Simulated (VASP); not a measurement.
Write the native input for VASP 6.6.1 that does the following.

```yaml
Task: relaxation of cell and atoms
Functional: PBE0
Potentials_or_basis: VASP PAW PBE potentials, release 64 (Cu)
Cutoff: 600 eV
k_mesh: 7 × 7 × 7
Occupations: fermi-dirac, width 0.05 eV
Spin: no spin polarisation
Dipole_correction: no
Grid_for_exact_exchange_PRECFOCK: Normal
Further_INCAR_settings: ALGO = Normal; EDIFF = 1e-06; IBRION = 2; EDIFFG = -0.01; NSW = 60; ISIF = 3
Share_of_exact_exchange: 0.25
```

The system is Cu.

```
CELL_PARAMETERS angstrom
-1.44279 1.44279 1.37608
1.44279 -1.44279 1.37608
1.44279 1.44279 -1.37608
ATOMIC_POSITIONS crystal
Cu 0.00000 0.00000 0.00000
```

One way to write it, as run:

POSCAR

```
Cu
1.0
   -1.4427933200      1.4427933200      1.3760814500
    1.4427933200     -1.4427933200      1.3760814500
    1.4427933200      1.4427933200     -1.3760814500
Cu
1
Direct
    0.0000000000      0.0000000000      0.0000000000
```

INCAR.step1

```
SYSTEM = Cu
ALGO = Normal ; EDIFF = 1E-5
ENCUT = 600 ; GGA = PE
ISMEAR = -1 ; LASPH = .True.
LCHARG = .False. ; LREAL = .False.
LWAVE = .True. ; NBANDS = 12
NELM = 60 ; PREC = Accurate
SIGMA = 0.05
```

INCAR.step2

```
SYSTEM = Cu
AEXX = 0.25 ; ALGO = Normal
EDIFF = 1E-6 ; EDIFFG = -0.01
ENCUT = 600 ; GGA = PE
IBRION = 2 ; ISIF = 3
ISMEAR = -1 ; ISTART = 1
LASPH = .True. ; LCHARG = .False.
LHFCALC = .True. ; LREAL = .False.
LWAVE = .False. ; NELM = 60
NSW = 60 ; PREC = Accurate
PRECFOCK = Normal ; SIGMA = 0.05
```

KPOINTS

```
k-points
0
Gamma
  7 7 7
  0 0 0
```

Potentials or basis: VASP PAW PBE potentials, release 64 (Cu).

Run with:

```sh
$ cat potpaw_PBE.64/Cu/POTCAR > POTCAR
$ cp INCAR.step1 INCAR
$ mpirun -np 1 vasp_std > vasp.out
$ cp INCAR.step2 INCAR
$ mpirun -np 1 vasp_std > vasp.out
```

It gave:

| Quantity | Value |
| --- | --- |
| Relaxed volume | 12.09 Å³/atom |
| Relaxed cell | a = 2.514 Å, b = 2.514 Å, c = 2.514 Å, α = 106.01°, β = 106.01°, γ = 116.63° |
| Space group after relaxing (to 0.1 Å) | I4/mmm (No. 139) |
| Energy gained by relaxing | 32.8 meV/atom |
| Ionic steps | 13 |
| Pressure after relaxing | -0.1 GPa |
| Band gap on the k mesh | zero (an odd number of electrons rules out a gap without spin polarisation) |

Caveat: the k points lie up to 0.45 Å⁻¹ apart in the final cell, too coarse for converged energies and pressures of a metal; the PAW data sets were made with another functional, which shifts forces and pressure a little.

Run time: 110 min on 1 thread of Intel(R) Xeon(R) 6975P-C (Granite Rapids) (shared host), peak memory 0.15 GiB.
